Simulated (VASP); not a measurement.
# Si2Ni (Fm-3m) in VASP: a series of runs, part 2 of 2

VASP 6.6.1. The steps go on from the part before.

**3. Single point, PBE, collinear spin (14.78 Å³/atom)**

This run uses another cell than the first one, of 14.78 Å³/atom.

Input file INCAR:

```
SYSTEM = Si2Ni
  PREC = Accurate
  ENCUT = 520
  EDIFF = 1E-6
  ISMEAR = 0
  SIGMA = 0.05
  LREAL = .FALSE.
  LASPH = .TRUE.
  NELM = 150
  ALGO = Normal
  ISIF = 2
  LWAVE = .FALSE.
  LCHARG = .TRUE.
  ISPIN = 2
  MAGMOM = 0 0 0.05
  LORBIT = 11
  LMAXMIX = 4
  GGA = PE
  LELF = .TRUE.
  LVHAR = .TRUE.
  NBANDS = 20
```

Input file KPOINTS:

```
regular mesh
0
G
  12 12 12
  0 0 0
```

Input file POSCAR:

```
Si2Ni
1.0
    0.0000000000      2.8095096128      2.8095096128
    2.8095096128      0.0000000000      2.8095096128
    2.8095096128      2.8095096128      0.0000000000
Si Ni
2 1
Direct
    0.2500000000      0.2500000000      0.2500000000
    0.7500000000      0.7500000000      0.7500000000
    0.0000000000      0.0000000000      0.0000000000
```

Potentials or basis: VASP PAW PBE potentials, release 64 (Si, Ni).

Command:

```sh
$ cat potpaw_PBE.64/Si/POTCAR potpaw_PBE.64/Ni/POTCAR > POTCAR
$ mpirun -np 1 vasp_std > vasp.out
```

OUTCAR:

```text
SYSTEM = Si2Ni
   PREC = Accurate
   ENCUT = 520
   EDIFF = 1E-6
   ISMEAR = 0
   LREAL = .FALSE.
   LASPH = .TRUE.
   NELM = 150
   ISIF = 2
   ISPIN = 2
   LORBIT = 11
   GGA = PE

 ion  position               nearest neighbor table
   1  0.250  0.250  0.250-   3 2.43   3 2.43   3 2.43   3 2.43   2 2.81   2 2.81   2 2.81   2 2.81
                             2 2.81   2 2.81
   2  0.750  0.750  0.750-   3 2.43   3 2.43   3 2.43   3 2.43   1 2.81   1 2.81   1 2.81   1 2.81
                             1 2.81   1 2.81
   3  0.000  0.000  0.000-   2 2.43   2 2.43   2 2.43   1 2.43   2 2.43   1 2.43   1 2.43   1 2.43

  LATTYP: Found a face centered cubic cell.
 ALAT       =     5.6190192256

  Lattice vectors:

 A1 = (   0.0000000000,   2.8095096128,   2.8095096128)
 A2 = (   2.8095096128,   0.0000000000,   2.8095096128)
 A3 = (   2.8095096128,   2.8095096128,   0.0000000000)

Analysis of symmetry for initial positions (statically):
=====================================================================
 Subroutine PRICEL returns:
 Original cell was already a primitive cell.

 Routine SETGRP: Setting up the symmetry group for a
 face centered cubic supercell.

 Subroutine GETGRP returns: Found 48 space group operations
 (whereof 48 operations were pure point group operations)
 out of a pool of 48 trial point group operations.

The static configuration has the point symmetry O_h .

Analysis of symmetry for dynamics (positions and initial velocities):
=====================================================================
 Subroutine PRICEL returns:
 Original cell was already a primitive cell.

 Routine SETGRP: Setting up the symmetry group for a
 face centered cubic supercell.

 Subroutine GETGRP returns: Found 48 space group operations
 (whereof 48 operations were pure point group operations)
 out of a pool of 48 trial point group operations.
[... 162 lines left out ...]
  ext. energy  EPLUGINS =         0.00000000
  ---------------------------------------------------
  free energy    TOTEN  =       -17.21809351 eV

  energy without entropy =      -17.21664749  energy(sigma->0) =      -17.21737050

 E-fermi :   8.7077     XC(G=0): -11.0625

 val. band max:        8.6979714859   @ k =  -0.0833   0.0833   0.0000
 cond. band min:       8.7455965111   @ k =   0.4167   0.2500   0.0000
 fundamental gap:      0.0476250252
 Fermi energy:         8.7077352108

 spin component 1

 k-point     1 :       0.0000    0.0000    0.0000
  band No.  band energies     occupation
      1      -3.9705      1.00000
      2       4.3380      1.00000
      3       4.3380      1.00000
      4       4.3380      1.00000
      5       5.9072      1.00000
      6       5.9072      1.00000
[... 541 lines left out ...]
     19      21.4824      0.00000
     20      21.9593      0.00000

 [... further k-points ...]

 spin component 2

 k-point     1 :       0.0000    0.0000    0.0000
  band No.  band energies     occupation
      1      -3.9705      1.00000
      2       4.3380      1.00000
      3       4.3380      1.00000
      4       4.3380      1.00000
      5       5.9072      1.00000
      6       5.9072      1.00000
[... 541 lines left out ...]
     19      21.4824      0.00000
     20      21.9593      0.00000

 [... further k-points ...]

------------------------ aborting loop because EDIFF is reached ----------------------------------------

  FORCE on cell =-STRESS in cart. coord.  units (eV):
  Direction    XX          YY          ZZ          XY          YZ          ZX
  --------------------------------------------------------------------------------------
  -------------------------------------------------------------------------------------
  Total       -3.0357055     -3.0357055     -3.0357055      0.0000000      0.0000000     -0.0000000
  in kB     -109.6601066   -109.6601066   -109.6601066      0.0000000      0.0000000     -0.0000000
  external PRESSURE =    -109.6601066 kB  Pullay stress =       0.0000000 kB

 VOLUME and BASIS-vectors are now :
 -----------------------------------------------------------------------------
  energy-cutoff  :      520.00
  volume of cell :       44.35
      direct lattice vectors                 reciprocal lattice vectors
     0.000000000  2.809509613  2.809509613    -0.177967001  0.177967001  0.177967001
     2.809509613  0.000000000  2.809509613     0.177967001 -0.177967001  0.177967001
     2.809509613  2.809509613  0.000000000     0.177967001  0.177967001 -0.177967001

 POSITION                                       TOTAL-FORCE (eV/Angst)
 -----------------------------------------------------------------------------------
      1.40475      1.40475      1.40475        -0.000000     -0.000000     -0.000000
      4.21426      4.21426      4.21426         0.000000      0.000000      0.000000
      0.00000      0.00000      0.00000        -0.000000     -0.000000      0.000000
 -----------------------------------------------------------------------------------
    total drift:                                0.000000     -0.000000     -0.000000

  FREE ENERGIE OF THE ION-ELECTRON SYSTEM (eV)
  ---------------------------------------------------
  free  energy   TOTEN  =       -17.2180935139 eV

  energy  without entropy=      -17.2166474885  energy(sigma->0) =      -17.21737050

 total charge

# of ion       s       p       d       tot
------------------------------------------
    1        0.761   0.771   0.000   1.532
    2        0.761   0.771   0.000   1.532
    3        0.503   0.644   8.390   9.538
--------------------------------------------------
tot          2.025   2.186   8.390  12.601

 magnetization (x)

# of ion       s       p       d       tot
------------------------------------------
    1        0.000   0.000   0.000   0.000
    2        0.000   0.000   0.000   0.000
    3       -0.000  -0.000  -0.000  -0.000
--------------------------------------------------
tot         -0.000   0.000  -0.000  -0.000
```

OSZICAR:

```text
N       E                     dE             d eps       ncg     rms          rms(c)
DAV:   1     0.708354198567E+02    0.70835E+02   -0.70756E+03  5792   0.863E+02
DAV:   2    -0.143341720865E+02   -0.85170E+02   -0.76174E+02  6032   0.191E+02
DAV:   3    -0.190335548671E+02   -0.46994E+01   -0.45777E+01  6928   0.474E+01
DAV:   4    -0.191095780646E+02   -0.76023E-01   -0.75876E-01  6700   0.542E+00
DAV:   5    -0.191113378308E+02   -0.17598E-02   -0.17596E-02  6932   0.912E-01    0.156E+01
DAV:   6    -0.252335038475E+02   -0.61222E+01   -0.34213E+01  6560   0.120E+02    0.270E+01
DAV:   7    -0.174924035997E+02    0.77411E+01   -0.10252E+01  7360   0.722E+01    0.442E+00
DAV:   8    -0.172421024189E+02    0.25030E+00   -0.13734E+00  7728   0.182E+01    0.223E+00
DAV:   9    -0.172196686776E+02    0.22434E-01   -0.23270E-01  7272   0.562E+00    0.637E-01
DAV:  10    -0.172180178980E+02    0.16508E-02   -0.67762E-03  8536   0.114E+00    0.331E-01
DAV:  11    -0.172180845994E+02   -0.66701E-04   -0.93068E-04  6380   0.227E-01    0.549E-02
DAV:  12    -0.172180877636E+02   -0.31641E-05   -0.51258E-05  8608   0.757E-02    0.296E-02
DAV:  13    -0.172180904215E+02   -0.26580E-05   -0.52103E-06  7104   0.231E-02    0.185E-02
DAV:  14    -0.172180932883E+02   -0.28668E-05   -0.12497E-05  6452   0.418E-02    0.570E-03
DAV:  15    -0.172180935139E+02   -0.22563E-06   -0.68859E-07  4744   0.603E-03
   1 F= -.17218094E+02 E0= -.17217371E+02  d E =-.144603E-02  mag=    -0.0000
```

stdout:

```text
POSCAR found type information on POSCAR SiNi
 POSCAR found :  2 types and       3 ions
 scaLAPACK will be used
 LDA part: xc-table for (Slater+PW92), standard interpolation
 POSCAR, INCAR and KPOINTS ok, starting setup
 FFT: planning ... GRIDC
 FFT: planning ... GRID_SOFT
 FFT: planning ... GRID
 WAVECAR not read
 entering main loop
```

Wall time 62 s (1 thread of Intel Xeon 6975P-C (Granite Rapids), shared host); peak memory 0.25 GiB.

What came out:

```yaml
Free_energy: -17.2181 eV
Pressure: -11.0 GPa
Band_gap_on_the_k_mesh: zero (filled and empty bands overlap)
Net_moment: 0.00 μB per cell
Valence_electrons_inside_the_program's_atomic_spheres: Si 1.53; Ni 9.54
```

Levels at points of the mesh, in eV from the Fermi level:
Spin up:
| k point | band 5 | band 6 | band 7 | band 8 | band 9 | band 10 | band 11 | band 12 | band 13 | band 14 |
| --- | --- | --- | --- | --- | --- | --- | --- | --- | --- | --- |
| (0.00, 0.00, 0.00) | -2.80 | -2.80 | -1.04 | 1.67 | 1.67 | 1.67 | 2.56 | 2.56 | 2.56 | 4.62 |
| (0.50, 0.00, 0.00) | -3.07 | -2.66 | -2.66 | -1.04 | -1.04 | 1.70 | 1.87 | 1.87 | 2.09 | 9.00 |
| (0.50, 0.50, 0.00) | -3.87 | -2.92 | -2.92 | -2.76 | -2.48 | -0.44 | 1.76 | 7.53 | 7.53 | 7.89 |
Spin down:
```
           k point  band 7  band 8  band 9  band 10  band 11  band 12
(0.00, 0.00, 0.00)   -1.04    1.67    1.67     1.67     2.56     2.56
(0.50, 0.00, 0.00)   -2.66   -1.04   -1.04     1.70     1.87     1.87
(0.50, 0.50, 0.00)   -2.92   -2.76   -2.48    -0.44     1.76     7.53
```

Caveat: the cell stands under tension.

The gap in the log of VASP goes by the Fermi energy; the results here count the filled bands.